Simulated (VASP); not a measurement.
# Si3B4 (P1) in VASP: relaxation of cell and atoms with PBE

Aim: the relaxation of cell and atoms of Si3B4 with PBE.

Everything below comes from runs of VASP 6.6.1. Logs are shortened: lines on timing, memory, paths and dates and some standing lists are left out, and cuts for length are marked.

## Step 1: The cell of the first run

The typed cell holds 14 atoms: a = 3.374 Å, b = 8.031 Å, c = 7.631 Å, α = 120.79°, β = 90.07°, γ = 90.70°.

## Step 2: Relaxation of cell and atoms, PBE

The input, INCAR:

```
SYSTEM = Si3B4
PREC = Accurate ; ENCUT = 600
EDIFF = 1E-6 ; ISMEAR = 0
SIGMA = 0.2 ; LREAL = .FALSE.
LASPH = .TRUE. ; NELM = 60
ALGO = Normal ; ISIF = 3
LWAVE = .FALSE. ; LCHARG = .FALSE.
GGA = PE ; IBRION = 2
NSW = 80 ; EDIFFG = -0.025
```

The input, KPOINTS:

```
regular mesh
0
G
  6 3 3
  0 0 0
```

The input, POSCAR:

```
Si3B4
1.0
   -0.0210001513     -0.0147747826      3.3735504233
    8.0310817066      0.0652543374     -0.0481389305
   -3.9590289394      6.5237750349     -0.0052614588
Si B
6 8
Direct
    0.7379953587      0.6494674971      0.6067008369
    0.7260610289      0.9698423622      0.3573120635
    0.2451476886      0.6116197421      0.9565631201
    0.2707040494      0.3548779990      0.3858606005
    0.2566131108      0.0390570272      0.6546184042
    0.7556785515      0.3917707848      0.0414256793
    0.2647069149      0.5683020831      0.6847288334
    0.2145882342      0.1129422846      0.4292061273
    0.7517254878      0.6938064854      0.1242266351
    0.7421182887      0.4277941604      0.3046163938
    0.7708934166      0.8794670991      0.5772167306
    0.2410682143      0.3071727286      0.8805811198
    0.2372098402      0.3334876812      0.6662999902
    0.7854898154      0.6603920652      0.3306434654
```

Potentials or basis: VASP PAW PBE potentials, release 64 (Si, B).

Launch:

```bash
$ cat potpaw_PBE.64/Si/POTCAR potpaw_PBE.64/B/POTCAR > POTCAR
$ mpirun -np 1 vasp_std > vasp.out
```

OUTCAR:

```text
SYSTEM = Si3B4
   PREC = Accurate
   ENCUT = 600
   EDIFF = 1E-6
   ISMEAR = 0
   LREAL = .FALSE.
   LASPH = .TRUE.
   NELM = 60
   ISIF = 3
   GGA = PE
   IBRION = 2
   NSW = 80
   EDIFFG = -0.025

 ion  position               nearest neighbor table
   1  0.738  0.649  0.607-   7 1.92  11 1.97  10 2.07   7 2.09  14 2.16   4 2.60   4 2.77
   2  0.726  0.970  0.357-   8 1.91   8 2.00   9 2.01  11 2.15  14 2.40   5 2.59   5 2.71
   3  0.245  0.612  0.957-   7 1.92   9 2.00   9 2.02  13 2.20  12 2.21   6 2.71   6 2.78
   4  0.271  0.355  0.386-  10 1.90   7 2.03  10 2.07   8 2.14  13 2.24   1 2.60   1 2.77
   5  0.257  0.039  0.655-  12 1.95  11 1.96  11 2.07   8 2.09  13 2.32   2 2.59   2 2.71
   6  0.756  0.392  0.041-  10 1.88  12 1.96  12 2.02  14 2.16   9 2.17   3 2.71   3 2.78
   7  0.265  0.568  0.685-  13 1.82   3 1.92   1 1.92   4 2.03   1 2.09
   8  0.215  0.113  0.429-  13 1.77   2 1.91   2 2.00   5 2.09   4 2.14
   9  0.752  0.694  0.124-  14 1.73   3 2.00   2 2.01   3 2.02   6 2.17
  10  0.742  0.428  0.305-  14 1.78   6 1.88   4 1.90   1 2.07   4 2.07
  11  0.771  0.879  0.577-  14 1.80   5 1.96   1 1.97   5 2.07   2 2.15
  12  0.241  0.307  0.881-  13 1.75   5 1.95   6 1.96   6 2.02   3 2.21
  13  0.237  0.333  0.666-  12 1.75   8 1.77   7 1.82   3 2.20   4 2.24   5 2.32
  14  0.785  0.660  0.331-   9 1.73  10 1.78  11 1.80   6 2.16   1 2.16   2 2.40

  LATTYP: Found a triclinic cell.
 ALAT       =     7.7459520660
 B/A-ratio  =     0.9851717147
 C/A-ratio  =     0.4355369242
 COS(alpha) =     0.0012040164
 COS(beta)  =     0.0138914926
 COS(gamma) =     0.4544783512

  Lattice vectors:

 A1 = (  -4.0720527672,  -6.5890293723,   0.0534003893)
 A2 = (   3.9590289394,  -6.5237750349,   0.0052614588)
 A3 = (  -0.0210001513,  -0.0147747826,   3.3735504233)

Analysis of symmetry for initial positions (statically):
=====================================================================
 Subroutine PRICEL returns:
 Original cell was already a primitive cell.

 Routine SETGRP: Setting up the symmetry group for a
 triclinic supercell.

 Subroutine GETGRP returns: Found  1 space group operations
 (whereof  1 operations were pure point group operations)
 out of a pool of  2 trial point group operations.

The static configuration has the point symmetry C_1 .

Analysis of symmetry for dynamics (positions and initial velocities):
=====================================================================
 Subroutine PRICEL returns:
 Original cell was already a primitive cell.

 Routine SETGRP: Setting up the symmetry group for a
 triclinic supercell.

 Subroutine GETGRP returns: Found  1 space group operations
 (whereof  1 operations were pure point group operations)
 out of a pool of  2 trial point group operations.

The dynamic configuration has the point symmetry C_1 .

 Subroutine INISYM returns: Found  1 space group operations
 (whereof  1 operations are pure point group operations),
 and found     1 'primitive' translations

----------------------------------------------------------------------------------------

                                     Primitive cell

  volume of cell :     177.6118

  direct lattice vectors                    reciprocal lattice vectors
    -0.021000151 -0.014774783  3.373550423     0.001766235  0.001310941  0.296440348
     8.031081707  0.065254337 -0.048138931     0.123911823  0.075198222  0.001100681
    -3.959028939  6.523775035 -0.005261459    -0.001235433  0.152536277  0.000660357

  length of vectors
     3.373648138  8.031491073  7.631092879     0.296448508  0.144948694  0.152542710

  position of ions in fractional coordinates (direct lattice)
     0.737995359  0.649467497  0.606700837
     0.726061029  0.969842362  0.357312063
     0.245147689  0.611619742  0.956563120
     0.270704049  0.354877999  0.385860601
     0.256613111  0.039057027  0.654618404
     0.755678551  0.391770785  0.041425679
     0.264706915  0.568302083  0.684728833
     0.214588234  0.112942285  0.429206127
     0.751725488  0.693806485  0.124226635
     0.742118289  0.427794160  0.304616394
[... 36 lines left out ...]

  Length of vectors
     0.049408085  0.048316231  0.050847570

  Shift w.r.t. Gamma in fractional coordinates (k-lattice)
     0.000000000  0.000000000  0.000000000

 Subroutine IBZKPT returns following result:
 ===========================================

 Found     28 irreducible k-points:

 Following reciprocal coordinates:
            Coordinates               Weight
  0.000000  0.000000  0.000000      1.000000
  0.166667 -0.000000  0.000000      2.000000
  0.333333 -0.000000  0.000000      2.000000
  0.500000 -0.000000 -0.000000      1.000000
 -0.000000  0.333333  0.000000      2.000000
  0.166667  0.333333  0.000000      2.000000
[... 16 lines left out ...]
 -0.000000 -0.333333  0.333333      2.000000
  0.166667 -0.333333  0.333333      2.000000
 [... further k-points ...]
   k-points           NKPTS =     28   k-points in BZ     NKDIM =     28   number of bands    NBANDS=     32
   number of dos      NEDOS =    301   number of ions     NIONS =     14
   total plane-waves  NPLWV = 114688
   dimension x,y,z NGX =    28 NGY =   64 NGZ =   64
   dimension x,y,z NGXF=    56 NGYF=  128 NGZF=  128
   ions per type =               6   8
   NGX,Y,Z   is equivalent  to a cutoff of  13.80, 13.25, 13.94 a.u.
   NGXF,Y,Z  is equivalent  to a cutoff of  27.60, 26.50, 27.89 a.u.
 SYSTEM =  Si3B4
   PREC   = accura    normal or accurate (medium, high low for compatibility)
   ISTART =      0    job   : 0-new  1-cont  2-samecut
   ICHARG =      2    charge: 1-file 2-atom 10-const
   ISPIN  =      1    spin polarized calculation?
   LNONCOLLINEAR =      F non collinear calculations
   LSORBIT =      F    spin-orbit coupling
   LASPH  =      T    aspherical Exc in radial PAW
   ENCUT  =  600.0 eV  44.10 Ry    6.64 a.u.   6.74 16.04 15.24*2*pi/ulx,y,z
   NELM   =     60;   NELMIN=  2; NELMDL= -5     # of ELM steps
   EDIFF  = 0.1E-05   stopping-criterion for ELM
   LREAL  =      F    real-space projection
   EDIFFG = -.3E-01   stopping-criterion for IOM
   NSW    =     80    number of steps for IOM
   IBRION =      2    ionic relax: 0-MD 1-quasi-New 2-CG
   NFREE  =      1    steps in history (QN), initial steepest desc. (CG)
   ISIF   =      3    stress and relaxation
   ISYM   =      2    0-nonsym 1-usesym 2-fastsym
   POTIM  = 0.5000    time-step for ionic-motion
   TEBEG  =    0.0;   TEEND  =   0.0 temperature during run
   PSTRESS=    0.0 pullay stress
   NELECT =      48.0000    total number of electrons
   NUPDOWN=      -1.0000    fix difference up-down
   EMIN   =  10.00;   EMAX   =-10.00  energy-range for DOS
   EFERMI =   0.00;   METHOD = LEGACY
   ISMEAR =     0;   SIGMA  =   0.20  broadening in eV -4-tet -1-fermi 0-gaus
   EFERMI_NEDOS =   21; number of points for ismear=-14 and -15
   IALGO  =     38    algorithm
   IMIX   =      4    mixing-type and parameters
     AMIX     =   0.40;   BMIX     =  1.00
     AMIX_MAG =   1.60;   BMIX_MAG =  1.00
  volume/ion in A,a.u.               =      12.69        85.61
  Fermi-wavevector in a.u.,A,eV,Ry     =   1.058436  2.000154 15.242427  1.120287
  Thomas-Fermi vector in A             =   2.193745
   LORBIT       =      0    0 simple, 1 ext, 2 COOP (PROOUT), +10 PAW based schemes
   GGA     = PE    functional components
   LHFCALC =     F    Hartree Fock is set to
   AEXX    =    0.0000 exact exchange contribution
   IVDW    =     0    specifies the selected vdW correction
   LEPSILON=     F    determine dielectric tensor
   LRPA    =     F    only Hartree local field effects (RPA)
 conjugate gradient relaxation of ions
 non-spin polarized calculation
 Gauss-broadening in eV      SIGMA  =   0.20
  energy-cutoff  :      600.00
  volume of cell :      177.61
 maximum number of plane-waves:      5943
   NGX = 13   NGY = 33   NGZ = 31

--------------------------------------- Ionic step        1  -------------------------------------------

 number of electron      48.0000000 magnetization

 Free energy of the ion-electron system (eV)
  ---------------------------------------------------
  ext. energy  EPLUGINS =         0.00000000
  ---------------------------------------------------
  free energy    TOTEN  =       -81.19069709 eV

  energy without entropy =      -81.10870297  energy(sigma->0) =      -81.14970003

------------------------ aborting loop because EDIFF is reached ----------------------------------------

  FORCE on cell =-STRESS in cart. coord.  units (eV):
  Direction    XX          YY          ZZ          XY          YZ          ZX
  --------------------------------------------------------------------------------------
  -------------------------------------------------------------------------------------
  Total       -2.3385685      9.9936002      5.4583371     -2.2680683     -0.1825521      4.9329077
  in kB      -21.0954490     90.1489457     49.2378451    -20.4594904     -1.6467418     44.4981205
  external PRESSURE =      39.4304473 kB  Pullay stress =       0.0000000 kB
[... 125 lines left out ...]
  FREE ENERGIE OF THE ION-ELECTRON SYSTEM (eV)
  ---------------------------------------------------
  free  energy   TOTEN  =       -81.8135290639 eV

  energy  without entropy=      -81.7284702378  energy(sigma->0) =      -81.77099965

[... ionic steps 4 to 17 ...]

--------------------------------------- Ionic step       18  -------------------------------------------

 number of electron      48.0000000 magnetization

------------------------ aborting loop because EDIFF is reached ----------------------------------------
[... 91 lines left out ...]
--------------------------------------- Ionic step       20  -------------------------------------------

 number of electron      48.0000000 magnetization

 Free energy of the ion-electron system (eV)
  ---------------------------------------------------
  ext. energy  EPLUGINS =         0.00000000
  ---------------------------------------------------
  free energy    TOTEN  =       -81.93642866 eV

  energy without entropy =      -81.85208552  energy(sigma->0) =      -81.89425709

 E-fermi :   5.6645     XC(G=0):  -9.8683

 val. band max:        5.6544034253   @ k =   0.5000  -0.3333   0.3333
 cond. band min:       5.6716749734   @ k =   0.1667  -0.0000   0.0000
 fundamental gap:      0.0172715482
 Fermi energy:         5.6644744374

 k-point     1 :       0.0000    0.0000    0.0000
  band No.  band energies     occupation
      1      -8.3487      2.00000
      2      -6.3975      2.00000
      3      -6.3937      2.00000
      4      -5.7358      2.00000
      5      -4.4730      2.00000
      6      -4.4699      2.00000
[... 829 lines left out ...]
     31       9.4635      0.00000
     32       9.8565      0.00000

 [... further k-points ...]

------------------------ aborting loop because EDIFF is reached ----------------------------------------

  FORCE on cell =-STRESS in cart. coord.  units (eV):
  Direction    XX          YY          ZZ          XY          YZ          ZX
  --------------------------------------------------------------------------------------
  -------------------------------------------------------------------------------------
  Total        0.0339006     -0.0765350     -0.0037458      0.0172691     -0.0055610     -0.0244900
  in kB        0.3008366     -0.6791773     -0.0332404      0.1532478     -0.0493487     -0.2173266
  external PRESSURE =      -0.1371937 kB  Pullay stress =       0.0000000 kB
[... 29 lines left out ...]
  FREE ENERGIE OF THE ION-ELECTRON SYSTEM (eV)
  ---------------------------------------------------
  free  energy   TOTEN  =       -81.9364286646 eV

  energy  without entropy=      -81.8520855164  energy(sigma->0) =      -81.89425709

 reached required accuracy - stopping structural energy minimisation
```

It took 31 min on 1 thread of Intel Xeon Platinum 8488C (Sapphire Rapids), shared host; peak memory 0.42 GiB.

What came out:

```
Free energy                           : -81.9364 eV
Relaxed volume                        : 12.90 Å³/atom
Relaxed cell                          : a = 3.410 Å, b = 7.809 Å, c = 7.826 Å, α = 119.97°, β = 90.00°, γ = 89.73°
Space group after relaxing (to 0.1 Å) : P6_3/m (No. 176)
Energy gained by relaxing             : 53.3 meV/atom
Ionic steps                           : 20
Pressure after relaxing               : 0.0 GPa
Largest force after relaxing          : 0.024 eV/Å
Band gap on the k mesh                : zero (bands 24 and 25 overlap by 0.59 eV)
```

Forces in eV/Å, atoms in the order of the input:
```
Si  -0.001  0.007  0.001
Si  -0.003 -0.006  0.007
Si   0.003  0.003  0.001
Si  -0.002 -0.003  0.004
Si  -0.006  0.002 -0.023
Si   0.000  0.005  0.007
B    0.004 -0.016  0.010
B   -0.005 -0.009  0.016
B    0.000  0.012 -0.004
B    0.003 -0.007 -0.002
B    0.004  0.004 -0.005
B    0.006  0.005 -0.001
B    0.005  0.000  0.009
B   -0.007  0.003 -0.020
```

Step by step:
| step | energy change (eV) | largest force (eV/Å) | pressure (GPa) | volume (Å³) |
| --- | --- | --- | --- | --- |
| 1 | 0.0000 | 2.6127 | 3.94 | 177.61 |
| 2 | -0.4673 | 1.3691 | -2.72 | 185.61 |
| 3 | -0.6228 | 0.6475 | -1.16 | 182.83 |
| 4 | -0.7028 | 0.3709 | -0.15 | 181.07 |
| 5 | -0.7066 | 0.4925 | 0.15 | 180.60 |
| 6 | -0.7287 | 0.1887 | 0.11 | 180.46 |
| 7 | -0.7290 | 0.2134 | 0.11 | 180.44 |
| 8 | -0.7360 | 0.1064 | -0.09 | 180.64 |
| 9 | -0.7361 | 0.1250 | -0.13 | 180.68 |
| 10 | -0.7389 | 0.0825 | 0.00 | 180.47 |
| 11 | -0.7392 | 0.1049 | 0.06 | 180.36 |
| 12 | -0.7414 | 0.0807 | 0.07 | 180.35 |
| 13 | -0.7416 | 0.0891 | 0.08 | 180.34 |
| 14 | -0.7433 | 0.0513 | -0.04 | 180.54 |
| 15 | -0.7436 | 0.0683 | -0.12 | 180.66 |
| 16 | -0.7449 | 0.0386 | -0.03 | 180.57 |
| 17 | -0.7450 | 0.0485 | 0.01 | 180.53 |
| 18 | -0.7455 | 0.0297 | 0.02 | 180.51 |
| 19 | -0.7455 | 0.0360 | 0.02 | 180.51 |
| 20 | -0.7457 | 0.0235 | -0.01 | 180.55 |

Final structure:
```
CELL_PARAMETERS angstrom
0.00736 0.00460 3.41028
7.80891 -0.00282 0.01994
-3.90719 6.78111 -0.00006
ATOMIC_POSITIONS crystal
Si 0.74710 0.65325 0.61680
Si 0.74207 0.96363 0.34641
Si 0.25290 0.61703 0.96337
Si 0.25211 0.34701 0.38344
Si 0.25867 0.03639 0.65333
Si 0.74701 0.38264 0.03660
B 0.24771 0.57206 0.69236
B 0.23931 0.12048 0.42864
B 0.75266 0.69217 0.11973
B 0.75147 0.42815 0.30797
B 0.76119 0.87958 0.57126
B 0.24745 0.30757 0.88013
B 0.24216 0.33325 0.66716
B 0.75819 0.66678 0.33280
```

Levels at points of the mesh, in eV from the Fermi level:
```tsv
k point	band 22	band 23	band 24	band 25	band 26	band 27
(0.00, 0.00, 0.00)	-0.76	0.14	0.17	0.91	2.59	2.62
(0.50, 0.00, 0.00)	-1.94	-1.90	-1.90	-0.41	-0.37	2.65
```
